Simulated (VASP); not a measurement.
# Y2F3 (P-6m2) in VASP: single point with PBE

Aim: the single point of Y2F3 with PBE.

Program: VASP 6.6.1. These are calculated values, not measurements. Logs are shortened: lines on timing, memory, paths and dates and some standing lists are left out, and cuts for length are marked.

## (1) The cell of the first run

The structure is hexagonal, space group P-6m2 (No. 187). The conventional cell has a = 3.872 Å, b = 3.872 Å, c = 6.112 Å, α = 90.00°, β = 90.00°, γ = 120.00°. Y (site symmetry -6m2) has 8 F at 2.85 to 3.06 Å and 12 Y at 3.79 to 3.87 Å within 3.9 Å. Y (site symmetry -6m2) has 9 F at 2.24 to 2.58 Å within 3.0 Å. F (site symmetry 3m) has 4 F at 2.57 to 2.58 Å and 6 Y at 2.58 to 2.85 Å within 3.4 Å. Within 3.1 Å of F (site symmetry -6m2) lie 5 Y at 2.24 to 3.06 Å and 6 F at 2.58 Å.

The cell was generated, and may not be a known phase.

## (2) Single point, PBE

File INCAR:

```
PREC = Accurate
ENCUT = 600
EDIFF = 1E-6
ISMEAR = 0
SIGMA = 0.2
LREAL = False
LASPH = True
NELM = 120
ALGO = Normal
ISIF = 2
LWAVE = False
LCHARG = False
GGA = PE
NBANDS = 30
GGA_COMPAT = False
```

File KPOINTS:

```
regular mesh
0
Gamma
  5 5 3
```

File POSCAR:

```
Y2F3
1.0
    3.8721306227      0.0000000000      0.0000000000
   -1.9360653114      3.3533634860      0.0000000000
    0.0000000000      0.0000000000      6.1118719941
Y F
2 3
Direct
    0.0000000000      0.0000000000      0.0000000000
    0.3333333333      0.6666666667      0.5000000000
    0.6666666667      0.3333333333      0.2900854173
    0.6666666667      0.3333333333      0.7099145827
    0.0000000000      0.0000000000      0.5000000000
```

Potentials or basis: VASP PAW PBE potentials, release 64 (Y_sv, F).

Run with:

```sh
$ cat potpaw_PBE.64/Y_sv/POTCAR potpaw_PBE.64/F/POTCAR > POTCAR
$ mpirun -np 1 vasp_std > vasp.out
```

OUTCAR:

```text
PREC = Accurate
   ENCUT = 600
   EDIFF = 1E-6
   ISMEAR = 0
   LREAL = False
   LASPH = True
   NELM = 120
   ISIF = 2
   GGA = PE

 ion  position               nearest neighbor table
   1  0.000  0.000  0.000-   3 2.85   4 2.85   3 2.85   4 2.85   3 2.85   4 2.85   5 3.06   5 3.06
                             2 3.79   2 3.79   2 3.79   2 3.79   2 3.79   2 3.79
   2  0.333  0.667  0.500-   5 2.24   5 2.24   5 2.24   3 2.58   4 2.58   3 2.58   4 2.58   3 2.58
                             4 2.58   1 3.79   1 3.79   1 3.79   1 3.79   1 3.79   1 3.79
   3  0.667  0.333  0.290-   2 2.58   2 2.58   2 2.58   1 2.85   1 2.85   1 2.85
   4  0.667  0.333  0.710-   2 2.58   2 2.58   2 2.58   1 2.85   1 2.85   1 2.85
   5  0.000  0.000  0.500-   2 2.24   2 2.24   2 2.24   1 3.06   1 3.06

  LATTYP: Found a hexagonal cell.
 ALAT       =     3.8721306227
 C/A-ratio  =     1.5784260888

  Lattice vectors:

 A1 = (   3.8721306227,   0.0000000000,   0.0000000000)
 A2 = (  -1.9360653114,   3.3533634860,   0.0000000000)
 A3 = (   0.0000000000,   0.0000000000,   6.1118719941)

Analysis of symmetry for initial positions (statically):
=====================================================================
 Subroutine PRICEL returns:
 Original cell was already a primitive cell.

 Routine SETGRP: Setting up the symmetry group for a
 hexagonal supercell.

 Subroutine GETGRP returns: Found 12 space group operations
 (whereof 12 operations were pure point group operations)
 out of a pool of 24 trial point group operations.

The static configuration has the point symmetry D_3h.

Analysis of symmetry for dynamics (positions and initial velocities):
=====================================================================
 Subroutine PRICEL returns:
 Original cell was already a primitive cell.

 Routine SETGRP: Setting up the symmetry group for a
 hexagonal supercell.

 Subroutine GETGRP returns: Found 12 space group operations
 (whereof 12 operations were pure point group operations)
 out of a pool of 24 trial point group operations.

The dynamic configuration has the point symmetry D_3h.

 Subroutine INISYM returns: Found 12 space group operations
 (whereof 12 operations are pure point group operations),
 and found     1 'primitive' translations

----------------------------------------------------------------------------------------

                                     Primitive cell

  volume of cell :      79.3606

  direct lattice vectors                    reciprocal lattice vectors
     3.872130623  0.000000000  0.000000000     0.258255751  0.149104027  0.000000000
    -1.936065311  3.353363486  0.000000000     0.000000000  0.298208054  0.000000000
     0.000000000  0.000000000  6.111871994     0.000000000  0.000000000  0.163615992

  length of vectors
     3.872130623  3.872130623  6.111871994     0.298208054  0.298208054  0.163615992

  position of ions in fractional coordinates (direct lattice)
     0.000000000  0.000000000  0.000000000
     0.333333333  0.666666667  0.500000000
     0.666666667  0.333333333  0.290085417
     0.666666667  0.333333333  0.709914583
     0.000000000  0.000000000  0.500000000

  ion indices of the primitive-cell ions
   primitive index   ion index
                 1           1
                 2           2
                 3           3
                 4           4
                 5           5

----------------------------------------------------------------------------------------

 KPOINTS: regular mesh

Automatic generation of k-mesh.
 Grid dimensions read from file:
 generate k-points for:    5    5    3

 Generating k-lattice:

  Cartesian coordinates                     Fractional coordinates (reciprocal lattice)
     0.051651150  0.029820805  0.000000000     0.200000000  0.000000000  0.000000000
     0.000000000  0.059641611  0.000000000     0.000000000  0.200000000  0.000000000
     0.000000000  0.000000000  0.054538664     0.000000000  0.000000000  0.333333333

  Length of vectors
     0.059641611  0.059641611  0.054538664

  Shift w.r.t. Gamma in fractional coordinates (k-lattice)
     0.000000000  0.000000000  0.000000000

 Subroutine IBZKPT returns following result:
 ===========================================

 Found     10 irreducible k-points:

 Following reciprocal coordinates:
            Coordinates               Weight
  0.000000  0.000000  0.000000      1.000000
  0.200000  0.000000  0.000000      6.000000
  0.400000  0.000000  0.000000      6.000000
  0.200000  0.200000  0.000000      6.000000
  0.400000  0.200000  0.000000      6.000000
  0.000000  0.000000  0.333333      2.000000
  0.200000  0.000000  0.333333     12.000000
  0.400000  0.000000  0.333333     12.000000
  0.200000  0.200000  0.333333     12.000000
  0.400000  0.200000  0.333333     12.000000
   k-points           NKPTS =     10   k-points in BZ     NKDIM =     10   number of bands    NBANDS=     30
   number of dos      NEDOS =    301   number of ions     NIONS =      5
   total plane-waves  NPLWV =  51200
   dimension x,y,z NGX =    32 NGY =   32 NGZ =   50
   dimension x,y,z NGXF=    64 NGYF=   64 NGZF=  100
   ions per type =               2   3
   NGX,Y,Z   is equivalent  to a cutoff of  13.74, 13.74, 13.60 a.u.
   NGXF,Y,Z  is equivalent  to a cutoff of  27.48, 27.48, 27.20 a.u.
 SYSTEM =  unknown system
   PREC   = accura    normal or accurate (medium, high low for compatibility)
   ISTART =      0    job   : 0-new  1-cont  2-samecut
   ICHARG =      2    charge: 1-file 2-atom 10-const
   ISPIN  =      1    spin polarized calculation?
   LNONCOLLINEAR =      F non collinear calculations
   LSORBIT =      F    spin-orbit coupling
   LASPH  =      T    aspherical Exc in radial PAW
   ENCUT  =  600.0 eV  44.10 Ry    6.64 a.u.   7.73  7.73 12.21*2*pi/ulx,y,z
   NELM   =    120;   NELMIN=  2; NELMDL= -5     # of ELM steps
   EDIFF  = 0.1E-05   stopping-criterion for ELM
   LREAL  =      F    real-space projection
   EDIFFG = 0.1E-04   stopping-criterion for IOM
   NSW    =      0    number of steps for IOM
   IBRION =     -1    ionic relax: 0-MD 1-quasi-New 2-CG
   NFREE  =      0    steps in history (QN), initial steepest desc. (CG)
   ISIF   =      2    stress and relaxation
   ISYM   =      2    0-nonsym 1-usesym 2-fastsym
   POTIM  = 0.5000    time-step for ionic-motion
   TEBEG  =    0.0;   TEEND  =   0.0 temperature during run
   PSTRESS=    0.0 pullay stress
   NELECT =      43.0000    total number of electrons
   NUPDOWN=      -1.0000    fix difference up-down
   EMIN   =  10.00;   EMAX   =-10.00  energy-range for DOS
   EFERMI =   0.00;   METHOD = LEGACY
   ISMEAR =     0;   SIGMA  =   0.20  broadening in eV -4-tet -1-fermi 0-gaus
   EFERMI_NEDOS =   21; number of points for ismear=-14 and -15
   IALGO  =     38    algorithm
   IMIX   =      4    mixing-type and parameters
     AMIX     =   0.40;   BMIX     =  1.00
     AMIX_MAG =   1.60;   BMIX_MAG =  1.00
  volume/ion in A,a.u.               =      15.87       107.11
  Fermi-wavevector in a.u.,A,eV,Ry     =   1.334636  2.522095 24.235406  1.781252
  Thomas-Fermi vector in A             =   2.463402
   LORBIT       =      0    0 simple, 1 ext, 2 COOP (PROOUT), +10 PAW based schemes
   GGA     = PE    functional components
   LHFCALC =     F    Hartree Fock is set to
   AEXX    =    0.0000 exact exchange contribution
   IVDW    =     0    specifies the selected vdW correction
   LEPSILON=     F    determine dielectric tensor
   LRPA    =     F    only Hartree local field effects (RPA)
 non-spin polarized calculation
 Gauss-broadening in eV      SIGMA  =   0.20
  energy-cutoff  :      600.00
  volume of cell :       79.36
 maximum number of plane-waves:      2671
 NGX is ok and might be reduce to    32

 number of electron      42.9999986 magnetization

 Free energy of the ion-electron system (eV)
  ---------------------------------------------------
  ext. energy  EPLUGINS =         0.00000000
  ---------------------------------------------------
  free energy    TOTEN  =       -32.29227630 eV

  energy without entropy =      -32.22494042  energy(sigma->0) =      -32.25860836

 E-fermi :   5.5500     XC(G=0): -10.2617

 val. band max:        5.4978336156   @ k =   0.2000   0.2000   0.3333
 cond. band min:       5.5786547955   @ k =   0.4000   0.2000   0.3333
 fundamental gap:      0.0808211799
 Fermi energy:         5.5499899652

 k-point     1 :       0.0000    0.0000    0.0000
  band No.  band energies     occupation
      1     -39.1525      2.00000
      2     -38.7750      2.00000
      3     -22.2475      2.00000
      4     -20.6345      2.00000
      5     -20.3684      2.00000
      6     -19.1794      2.00000
[... 22 lines left out ...]
     29       8.9142      0.00000
     30       8.9142      0.00000

 k-point     2 :       0.2000    0.0000    0.0000
  band No.  band energies     occupation
      1     -39.1397      2.00000
      2     -38.7700      2.00000
      3     -22.5098      2.00000
      4     -20.5292      2.00000
      5     -20.4678      2.00000
      6     -19.2148      2.00000
[... 22 lines left out ...]
     29       8.7901      0.00000
     30       9.1203      0.00000

 k-point     3 :       0.4000    0.0000    0.0000
  band No.  band energies     occupation
      1     -39.1188      2.00000
      2     -38.7620      2.00000
      3     -22.8482      2.00000
      4     -20.6391      2.00000
      5     -20.3254      2.00000
      6     -19.2711      2.00000
[... 22 lines left out ...]
     29       8.5794      0.00000
     30       8.9185      0.00000

 k-point     4 :       0.2000    0.2000    0.0000
  band No.  band energies     occupation
      1     -39.1228      2.00000
      2     -38.7635      2.00000
      3     -22.7702      2.00000
      4     -20.7055      2.00000
      5     -20.3701      2.00000
      6     -19.0975      2.00000
[... 154 lines left out ...]
     29       8.6999      0.00000
     30       9.0408      0.00000

 k-point     9 :       0.2000    0.2000    0.3333
  band No.  band energies     occupation
      1     -39.1226      2.00000
      2     -38.7637      2.00000
      3     -22.7764      2.00000
      4     -20.6822      2.00000
      5     -20.3900      2.00000
      6     -19.1035      2.00000
[... 22 lines left out ...]
     29       8.5457      0.00000
     30       8.7908      0.00000

 k-point    10 :       0.4000    0.2000    0.3333
  band No.  band energies     occupation
      1     -39.1123      2.00000
      2     -38.7595      2.00000
      3     -22.9008      2.00000
      4     -20.8542      2.00000
      5     -20.3130      2.00000
      6     -18.9948      2.00000
[... 22 lines left out ...]
     29       8.7117      0.00000
     30       8.8618      0.00000

------------------------ aborting loop because EDIFF is reached ----------------------------------------

  FORCE on cell =-STRESS in cart. coord.  units (eV):
  Direction    XX          YY          ZZ          XY          YZ          ZX
  --------------------------------------------------------------------------------------
  -------------------------------------------------------------------------------------
  Total       -0.0645011     -0.0645011      0.0703130      0.0000000     -0.0000000      0.0000000
  in kB       -1.3021854     -1.3021854      1.4195193      0.0000000     -0.0000000      0.0000000
  external PRESSURE =      -0.3949505 kB  Pullay stress =       0.0000000 kB

 VOLUME and BASIS-vectors are now :
 -----------------------------------------------------------------------------
  energy-cutoff  :      600.00
  volume of cell :       79.36
      direct lattice vectors                 reciprocal lattice vectors
     3.872130623  0.000000000  0.000000000     0.258255751  0.149104027  0.000000000
    -1.936065311  3.353363486  0.000000000     0.000000000  0.298208054  0.000000000
     0.000000000  0.000000000  6.111871994     0.000000000  0.000000000  0.163615992

 POSITION                                       TOTAL-FORCE (eV/Angst)
 -----------------------------------------------------------------------------------
      0.00000      0.00000      0.00000         0.000000     -0.000000      0.000000
     -0.00000      2.23558      3.05594         0.000000     -0.000000      0.000000
      1.93607      1.11779      1.77296        -0.000000      0.000000     -0.003583
      1.93607      1.11779      4.33891        -0.000000      0.000000      0.003583
      0.00000      0.00000      3.05594         0.000000     -0.000000      0.000000
 -----------------------------------------------------------------------------------
    total drift:                               -0.000001      0.000000      0.000000

  FREE ENERGIE OF THE ION-ELECTRON SYSTEM (eV)
  ---------------------------------------------------
  free  energy   TOTEN  =       -32.2922762987 eV

  energy  without entropy=      -32.2249404180  energy(sigma->0) =      -32.25860836
```

Wall time 27 s (1 thread of Intel Xeon 8481C, shared host); peak memory 0.24 GiB.

What came out:

* Free energy: -32.2923 eV
* Pressure: 0.0 GPa
* Largest force: 0.004 eV/Å
* Band gap on the k mesh: zero (an odd number of electrons rules out a gap without spin polarisation)

Forces on the atoms (eV/Å):
```
Y    0.000  0.000  0.000
Y    0.000  0.000  0.000
F    0.000  0.000 -0.004
F    0.000  0.000  0.004
F    0.000  0.000  0.000
```

Caveat: the k points lie up to 0.37 Å⁻¹ apart, too coarse for converged energies and pressures of a metal; an odd number of electrons without spin polarisation forces a metal; a magnetic or distorted state may lie lower.

The gap in the log of VASP goes by the Fermi energy; the results here count the filled bands.